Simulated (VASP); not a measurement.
Here is a VASP 6.6.1 calculation.

The input POSCAR:

```
Rh
1.0
    0.0000000000      1.9300732500      1.9015500000
    1.9300732500      0.0000000000      1.9015500000
    1.9300732500      1.9300732500      0.0000000000
Rh
1
Direct
    0.0000000000      0.0000000000      0.0000000000
```

INCAR.step1

```
SYSTEM = Rh
PREC = Accurate
ENCUT = 680
ISMEAR = 0
SIGMA = 0.15
LREAL = .FALSE.
LASPH = .TRUE.
NELM = 120
NBANDS = 14
GGA = PE
ALGO = Normal
EDIFF = 1E-5
LWAVE = .TRUE.
LCHARG = .FALSE.
GGA_COMPAT = .FALSE.
```

The input INCAR.step2:

```
SYSTEM = Rh
PREC = Accurate
ENCUT = 680
EDIFF = 1E-6
ISMEAR = 0
SIGMA = 0.15
LREAL = .FALSE.
LASPH = .TRUE.
NELM = 120
ALGO = Normal
ISIF = 2
LWAVE = .FALSE.
LCHARG = .FALSE.
METAGGA = R2SCAN
LMIXTAU = .TRUE.
NBANDS = 14
ISTART = 1
GGA_COMPAT = .FALSE.
```

Contents of KPOINTS:

```
Automatic mesh
0
G
  22 22 22
  0 0 0
```

Potentials or basis: VASP PAW PBE potentials, release 64 (Rh_sv_GW).

The run is started by

```sh
$ cat potpaw_PBE.64/Rh_sv_GW/POTCAR > POTCAR
$ cp INCAR.step1 INCAR
$ mpirun -np 1 vasp_std > vasp.out
$ cp INCAR.step2 INCAR
$ mpirun -np 1 vasp_std > vasp.out
```

Task: Estimate the band gap on the k mesh.

Result: Zero (an odd number of electrons rules out a gap without spin polarisation).

Task: Estimate the pressure.

Result: -8.2 GPa.

Stress tensor (GPa, compression positive):
```
-9.29  0.00  0.00
 0.00 -9.29  0.00
 0.00  0.00 -6.00
```

Caveat: the cell differs from its parent crystal (strain +0.015 along x and y, +0.000 along z); the cell stands under tension; the PAW data sets were made with another functional, which shifts forces and pressure a little.

The r2SCAN single point behind this took 8.4 min (wall time) on one MPI rank of Intel Xeon Platinum 8259CL (Skylake/Cascade Lake). The host was shared, so the time is rough.
